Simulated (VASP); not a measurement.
# Ta (P6_322) in VASP: further runs, part 2 of 2

VASP 6.6.1. Earlier steps stand in the parts before.

## (3) Single point, PBEsol (strain -0.080 along x and y, +0.000 along z)

INCAR

```
PREC = Accurate
ENCUT = 500
EDIFF = 1E-6
ISMEAR = 0
SIGMA = 0.15
LREAL = F
LASPH = T
NELM = 120
ALGO = Normal
ISIF = 2
LWAVE = F
LCHARG = F
GGA = PS
NBANDS = 54
GGA_COMPAT = F
```

KPOINTS

```
regular mesh
0
Gamma
  12 12 6
```

POSCAR

```
Ta
1.0
    4.5728176551      0.0000000000      0.0000000000
   -2.2864088276      3.9601762562      0.0000000000
    0.0000000000      0.0000000000      8.3683699696
Ta
8
Direct
    0.0000000000      0.3231711746      0.0000000000
    0.3231711746      0.0000000000      0.0000000000
    0.6768288254      0.6768288254      0.0000000000
    1.0000000000      0.6768288254      0.5000000000
    0.6768288254      0.0000000000      0.5000000000
    0.3231711746      0.3231711746      0.5000000000
    0.6666666667      0.3333333333      0.7500000000
    0.3333333333      0.6666666667      0.2500000000
```

Potentials or basis: VASP PAW PBE potentials, release 64 (Ta_pv).

The run is started by

```console
> cat potpaw_PBE.64/Ta_pv/POTCAR > POTCAR
> mpirun -np 1 vasp_std > vasp.out
```

OUTCAR:

```text
PREC = Accurate
   ENCUT = 500
   EDIFF = 1E-6
   ISMEAR = 0
   LREAL = F
   LASPH = T
   NELM = 120
   ISIF = 2
   GGA = PS

 ion  position               nearest neighbor table
   1  0.000  0.323  0.000-   3 2.56   2 2.56   7 2.60   8 2.60   3 2.68   2 2.68   2 2.68   3 2.68

   2  0.323  0.000  0.000-   3 2.56   1 2.56   8 2.60   7 2.60   1 2.68   3 2.68   1 2.68   3 2.68

   3  0.677  0.677  0.000-   2 2.56   1 2.56   8 2.60   7 2.60   1 2.68   2 2.68   2 2.68   1 2.68

   4  0.000  0.677  0.500-   6 2.56   5 2.56   8 2.60   7 2.60   6 2.68   5 2.68   5 2.68   6 2.68

   5  0.677  0.000  0.500-   6 2.56   4 2.56   7 2.60   8 2.60   4 2.68   6 2.68   4 2.68   6 2.68

   6  0.323  0.323  0.500-   5 2.56   4 2.56   7 2.60   8 2.60   4 2.68   5 2.68   5 2.68   4 2.68

   7  0.667  0.333  0.750-   1 2.60   5 2.60   2 2.60   4 2.60   6 2.60   3 2.60
   8  0.333  0.667  0.250-   4 2.60   2 2.60   5 2.60   1 2.60   3 2.60   6 2.60

  LATTYP: Found a hexagonal cell.
 ALAT       =     4.5728176551
 C/A-ratio  =     1.8300248557

  Lattice vectors:

 A1 = (   4.5728176551,   0.0000000000,   0.0000000000)
 A2 = (  -2.2864088276,   3.9601762562,   0.0000000000)
 A3 = (   0.0000000000,   0.0000000000,   8.3683699696)

Analysis of symmetry for initial positions (statically):
=====================================================================
 Subroutine PRICEL returns:
 Original cell was already a primitive cell.

 Routine SETGRP: Setting up the symmetry group for a
 hexagonal supercell.

 Subroutine GETGRP returns: Found 12 space group operations
 (whereof  6 operations were pure point group operations)
 out of a pool of 24 trial point group operations.

The static configuration has the point symmetry D_3 .
 The point group associated with its full space group is D_6 .

Analysis of symmetry for dynamics (positions and initial velocities):
=====================================================================
 Subroutine PRICEL returns:
 Original cell was already a primitive cell.

 Routine SETGRP: Setting up the symmetry group for a
 hexagonal supercell.

 Subroutine GETGRP returns: Found 12 space group operations
 (whereof  6 operations were pure point group operations)
 out of a pool of 24 trial point group operations.

The dynamic configuration has the point symmetry D_3 .
 The point group associated with its full space group is D_6 .

 Subroutine INISYM returns: Found 12 space group operations
 (whereof  6 operations are pure point group operations),
 and found     1 'primitive' translations

----------------------------------------------------------------------------------------

                                     Primitive cell

  volume of cell :     151.5442

  direct lattice vectors                    reciprocal lattice vectors
     4.572817655  0.000000000  0.000000000     0.218683550  0.126257007  0.000000000
    -2.286408828  3.960176256  0.000000000     0.000000000  0.252514013  0.000000000
     0.000000000  0.000000000  8.368369970     0.000000000  0.000000000  0.119497585

  length of vectors
     4.572817655  4.572817655  8.368369970     0.252514013  0.252514013  0.119497585

  position of ions in fractional coordinates (direct lattice)
     0.000000000  0.323171175  0.000000000
[... 52 lines left out ...]
  0.416667 -0.000000  0.000000      6.000000
[... 16 lines left out ...]
  0.250000 -0.000000  0.166667     12.000000
  0.333333 -0.000000  0.166667     12.000000
 [... further k-points ...]
   k-points           NKPTS =     76   k-points in BZ     NKDIM =     76   number of bands    NBANDS=     54
   number of dos      NEDOS =    301   number of ions     NIONS =      8
   total plane-waves  NPLWV =  82944
   dimension x,y,z NGX =    36 NGY =   36 NGZ =   64
   dimension x,y,z NGXF=    72 NGYF=   72 NGZF=  128
   ions per type =               8
   NGX,Y,Z   is equivalent  to a cutoff of  13.09, 13.09, 12.71 a.u.
   NGXF,Y,Z  is equivalent  to a cutoff of  26.18, 26.18, 25.43 a.u.
 SYSTEM =  unknown system
   PREC   = accura    normal or accurate (medium, high low for compatibility)
   ISTART =      0    job   : 0-new  1-cont  2-samecut
   ICHARG =      2    charge: 1-file 2-atom 10-const
   ISPIN  =      1    spin polarized calculation?
   LNONCOLLINEAR =      F non collinear calculations
   LSORBIT =      F    spin-orbit coupling
   LASPH  =      T    aspherical Exc in radial PAW
   ENCUT  =  500.0 eV  36.75 Ry    6.06 a.u.   8.34  8.34 15.26*2*pi/ulx,y,z
   NELM   =    120;   NELMIN=  2; NELMDL= -5     # of ELM steps
   EDIFF  = 0.1E-05   stopping-criterion for ELM
   LREAL  =      F    real-space projection
   EDIFFG = 0.1E-04   stopping-criterion for IOM
   NSW    =      0    number of steps for IOM
   IBRION =     -1    ionic relax: 0-MD 1-quasi-New 2-CG
   NFREE  =      0    steps in history (QN), initial steepest desc. (CG)
   ISIF   =      2    stress and relaxation
   ISYM   =      2    0-nonsym 1-usesym 2-fastsym
   POTIM  = 0.5000    time-step for ionic-motion
   TEBEG  =    0.0;   TEEND  =   0.0 temperature during run
   PSTRESS=    0.0 pullay stress
   NELECT =      88.0000    total number of electrons
   NUPDOWN=      -1.0000    fix difference up-down
   EMIN   =  10.00;   EMAX   =-10.00  energy-range for DOS
   EFERMI =   0.00;   METHOD = LEGACY
   ISMEAR =     0;   SIGMA  =   0.15  broadening in eV -4-tet -1-fermi 0-gaus
   EFERMI_NEDOS =   21; number of points for ismear=-14 and -15
   IALGO  =     38    algorithm
   IMIX   =      4    mixing-type and parameters
     AMIX     =   0.40;   BMIX     =  1.00
     AMIX_MAG =   1.60;   BMIX_MAG =  1.00
  volume/ion in A,a.u.               =      18.94       127.83
  Fermi-wavevector in a.u.,A,eV,Ry     =   1.365807  2.581001 25.380695  1.865428
  Thomas-Fermi vector in A             =   2.492003
   LORBIT       =      0    0 simple, 1 ext, 2 COOP (PROOUT), +10 PAW based schemes
   GGA     = PS    functional components
   LHFCALC =     F    Hartree Fock is set to
   AEXX    =    0.0000 exact exchange contribution
   IVDW    =     0    specifies the selected vdW correction
   LEPSILON=     F    determine dielectric tensor
   LRPA    =     F    only Hartree local field effects (RPA)
 non-spin polarized calculation
 Gauss-broadening in eV      SIGMA  =   0.15
  energy-cutoff  :      500.00
  volume of cell :      151.54
 maximum number of plane-waves:      3875
 NGX is ok and might be reduce to    36

 number of electron      88.0000003 magnetization

 Free energy of the ion-electron system (eV)
  ---------------------------------------------------
  ext. energy  EPLUGINS =         0.00000000
  ---------------------------------------------------
  free energy    TOTEN  =       -86.31788337 eV

  energy without entropy =      -86.21539973  energy(sigma->0) =      -86.26664155

 E-fermi :   5.0379     XC(G=0): -12.1388

 val. band max:        5.0308825032   @ k =   0.2500   0.2500   0.3333
 cond. band min:       5.0379711935   @ k =   0.0000   0.0000   0.3333
 fundamental gap:      0.0070886903
 Fermi energy:         5.0378823552

 k-point     1 :       0.0000    0.0000    0.0000
  band No.  band energies     occupation
      1     -30.1284      2.00000
      2     -29.7564      2.00000
      3     -29.5405      2.00000
      4     -29.4674      2.00000
      5     -29.4674      2.00000
      6     -29.4031      2.00000
[... 1357 lines left out ...]
     53       7.2123      0.00000
     54       7.6759      0.00000

 [... further k-points ...]

------------------------ aborting loop because EDIFF is reached ----------------------------------------

  FORCE on cell =-STRESS in cart. coord.  units (eV):
  Direction    XX          YY          ZZ          XY          YZ          ZX
  --------------------------------------------------------------------------------------
  -------------------------------------------------------------------------------------
  Total       37.1256046     37.1256046     21.2588722     -0.0000000     -0.0000000     -0.0000000
  in kB      392.5046859    392.5046859    224.7561228     -0.0000000     -0.0000000     -0.0000000
  external PRESSURE =     336.5884982 kB  Pullay stress =       0.0000000 kB

 VOLUME and BASIS-vectors are now :
 -----------------------------------------------------------------------------
  energy-cutoff  :      500.00
  volume of cell :      151.54
      direct lattice vectors                 reciprocal lattice vectors
     4.572817655  0.000000000  0.000000000     0.218683550  0.126257007  0.000000000
    -2.286408828  3.960176256  0.000000000     0.000000000  0.252514013  0.000000000
     0.000000000  0.000000000  8.368369970     0.000000000  0.000000000  0.119497585

 POSITION                                       TOTAL-FORCE (eV/Angst)
 -----------------------------------------------------------------------------------
     -0.73890      1.27981      0.00000        -0.131875      0.228414      0.000000
      1.47780      0.00000      0.00000         0.263750      0.000000      0.000000
      1.54751      2.68036      0.00000        -0.131875     -0.228414     -0.000000
     -1.54751      2.68036      4.18418         0.131875     -0.228414     -0.000000
      3.09501      0.00000      4.18418        -0.263750     -0.000000      0.000000
      0.73890      1.27981      4.18418         0.131875      0.228414      0.000000
      2.28641      1.32006      6.27628         0.000000      0.000000      0.000000
     -0.00000      2.64012      2.09209         0.000000     -0.000000      0.000000
 -----------------------------------------------------------------------------------
    total drift:                               -0.000000      0.000000      0.000000

  FREE ENERGIE OF THE ION-ELECTRON SYSTEM (eV)
  ---------------------------------------------------
  free  energy   TOTEN  =       -86.3178833716 eV

  energy  without entropy=      -86.2153997328  energy(sigma->0) =      -86.26664155
```

It took 13 min on 1 thread of Oxide Virtual Turin-like, shared host; peak memory 0.49 GiB.

Results:

* Free energy: -86.3179 eV
* Pressure: 33.7 GPa
* Largest force: 0.264 eV/Å
* Band gap on the k mesh: zero (bands 44 and 45 overlap by 0.91 eV)

Forces in eV/Å, atoms in the order of the input:
```
Ta  -0.132  0.228  0.000
Ta   0.264  0.000  0.000
Ta  -0.132 -0.228  0.000
Ta   0.132 -0.228  0.000
Ta  -0.264  0.000  0.000
Ta   0.132  0.228  0.000
Ta   0.000  0.000  0.000
Ta   0.000  0.000  0.000
```

Levels at points of the mesh, in eV from the Fermi level:
```csv
k point,band 40,band 41,band 42,band 43,band 44,band 45,band 46,band 47,band 48,band 49
"(0.00, 0.00, 0.00)",-0.69,-0.51,-0.51,-0.16,-0.16,-0.09,0.02,0.02,0.21,0.24
"(0.50, 0.00, 0.00)",-1.29,-1.14,-1.11,-1.07,-0.79,-0.43,0.06,0.41,0.63,1.35
"(0.00, 0.00, 0.50)",-0.89,-0.24,-0.24,-0.05,-0.05,-0.03,-0.03,0.09,0.09,0.86
"(0.50, 0.00, 0.50)",-1.54,-1.35,-1.35,-0.61,-0.61,0.10,0.10,0.59,0.59,1.44
```

Caveat: the cell differs from its parent crystal (strain -0.080 along x and y, +0.000 along z); the stress differs along the axes, from 22 to 39 GPa; the PAW data sets were made with another functional, which shifts forces and pressure a little; spin-orbit coupling is left out, which moves the levels of the heavy elements.
